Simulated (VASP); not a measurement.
CoO: single point with PBE

CoO:

```
Co O
1.0
     1.59867    0.92300    5.08392
    -1.59867    0.92300    5.08392
     0.00000   -1.84599    5.08392
Co O
2 2
Direct
  0.99934 0.99934 0.99934
  0.49934 0.49934 0.49934
  0.37566 0.37566 0.37566
  0.87566 0.87566 0.87566
```

```yaml
Program: VASP 6.6.1
Task: single point
Functional: PBE
Potentials_or_basis: VASP PAW PBE potentials, release 64 (Co, O)
Cutoff: 600 eV
k_mesh: 12 × 12 × 12
Occupations: gaussian, width 0.01 eV
Spin: collinear spin, antiferromagnetic start
Starting_moments: "[-2.24, 2.24, -0.15, 0.15] μB"
Dipole_correction: no
Further_INCAR_settings: ALGO = Normal; EDIFF = 1e-06; NBANDS = 27
```

- Pressure: 0.8 GPa
- Largest force: 0.003 eV/Å
- Band gap on the k mesh: 0.12 eV
- Net moment: 0.00 μB per cell
- Site moments: Co -2.21, +2.21; O -0.14, +0.14 μB
- Valence electrons inside the program's atomic spheres: Co 8.04; O 5.00

Forces in eV/Å, atoms in the order of the input:
```
Co   0.000  0.000  0.003
Co   0.000  0.000  0.003
O    0.000  0.000 -0.003
O    0.000  0.000 -0.003
```

Stress tensor (GPa, compression positive):
```
0.74 0.00 0.00
0.00 0.74 0.00
0.00 0.00 0.88
```

Levels at points of the mesh, in eV from the valence-band top:
Spin up:
```
           k point  band 13  band 14  band 15  band 16  band 17  band 18
(0.00, 0.00, 0.00)    -1.11    -0.31    -0.31     0.13     1.65     1.95
(0.50, 0.00, 0.00)    -1.51    -0.47    -0.28     0.14     0.58     1.08
(0.50, 0.50, 0.00)    -1.57    -0.59    -0.56     0.13     0.87     1.17
(0.50, 0.50, 0.50)    -1.34     0.00     0.00     0.82     1.92     1.92
```
Spin down:
```csv
k point,band 13,band 14,band 15,band 16,band 17,band 18
"(0.00, 0.00, 0.00)",-1.11,-0.31,-0.31,0.13,1.65,1.95
"(0.50, 0.00, 0.00)",-1.51,-0.47,-0.28,0.14,0.58,1.08
"(0.50, 0.50, 0.00)",-1.57,-0.59,-0.57,0.13,0.87,1.16
"(0.50, 0.50, 0.50)",-1.34,0.00,0.00,0.82,1.92,1.92
```

Run time: 44 min on 1 thread of Oxide Virtual Turin-like Processor (shared host), peak memory 0.64 GiB.

A k mesh can miss the band edges.
